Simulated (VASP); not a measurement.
Set up this calculation in VASP 6.6.1, as the native input.

- Task: single point
- Functional: PBE
- Potentials or basis: VASP PAW PBE potentials, release 64 (Hf_pv, Si)
- Cutoff: 400 eV
- k mesh: 10 × 10 × 10
- Occupations: gaussian, width 0.1 eV
- Spin: no spin polarisation
- Dipole correction: no
- k mesh for the DOS: 15 × 15 × 15
- Occupations for the DOS: tetrahedron
- Further INCAR settings: ALGO = Normal; EDIFF = 1e-06

The system is HfSi2.

```xyz
6
Lattice="1.8413 -7.2960 0.0000 1.8413 7.2960 0.0000 0.0000 0.0000 3.6598" Properties=species:S:1:pos:R:3 pbc="T T T"
Hf    1.8413   -5.7571    2.7448
Hf    1.8413    5.7571    0.9149
Si    1.8413   -0.7921    2.7448
Si    1.8413    0.7921    0.9149
Si    1.8413    3.6439    2.7448
Si    1.8413   -3.6439    0.9149
```

The input as run:

POSCAR

```
HfSi2
1.0
    1.8412676740     -7.2959962755      0.0000000000
    1.8412676740      7.2959962755      0.0000000000
    0.0000000000      0.0000000000      3.6597943510
Hf Si
2 4
Direct
    0.8945373087      0.1054626913      0.7500000000
    0.1054626913      0.8945373087      0.2500000000
    0.5542802616      0.4457197384      0.7500000000
    0.4457197384      0.5542802616      0.2500000000
    0.2502818757      0.7497181243      0.7500000000
    0.7497181243      0.2502818757      0.2500000000
```

INCAR.step1

```
SYSTEM = HfSi2
  ALGO = Normal
  EDIFF = 1E-6
  ENCUT = 400
  GGA = PE
  GGA_COMPAT = .FALSE.
  ISIF = 2
  ISMEAR = 0
  LASPH = .TRUE.
  LCHARG = .TRUE.
  LMAXMIX = 4
  LORBIT = 11
  LREAL = .FALSE.
  LWAVE = .FALSE.
  NBANDS = 27
  NEDOS = 2001
  NELM = 120
  PREC = Accurate
  SIGMA = 0.1
```

KPOINTS.step1

```
k-points
0
G
  10 10 10
  0 0 0
```

INCAR.step2

```
SYSTEM = HfSi2
  ALGO = Normal
  EDIFF = 1E-6
  ENCUT = 400
  GGA = PE
  GGA_COMPAT = .FALSE.
  ICHARG = 11
  ISIF = 2
  ISMEAR = -5
  LASPH = .TRUE.
  LCHARG = .FALSE.
  LMAXMIX = 4
  LORBIT = 11
  LREAL = .FALSE.
  LWAVE = .FALSE.
  NEDOS = 2001
  NELM = 120
  PREC = Accurate
  SIGMA = 0.1
```

KPOINTS.step2

```
k-points
0
G
  15 15 15
  0 0 0
```

Potentials or basis: VASP PAW PBE potentials, release 64 (Hf_pv, Si).

Run with:

```console
$ cat potpaw_PBE.64/Hf_pv/POTCAR potpaw_PBE.64/Si/POTCAR > POTCAR
$ cp INCAR.step1 INCAR
$ cp KPOINTS.step1 KPOINTS
$ mpirun -np 1 vasp_std > vasp.out
$ cp INCAR.step2 INCAR
$ cp KPOINTS.step2 KPOINTS
$ mpirun -np 1 vasp_std > vasp.out
```

It gave:

```
Valence electrons inside the program's atomic spheres : Hf 8.48; Si 1.70, 1.62 (each value once)
```

Run time: 17 min on 1 thread of Oxide Virtual Turin-like Processor, on a shared host, peak memory 0.69 GiB.
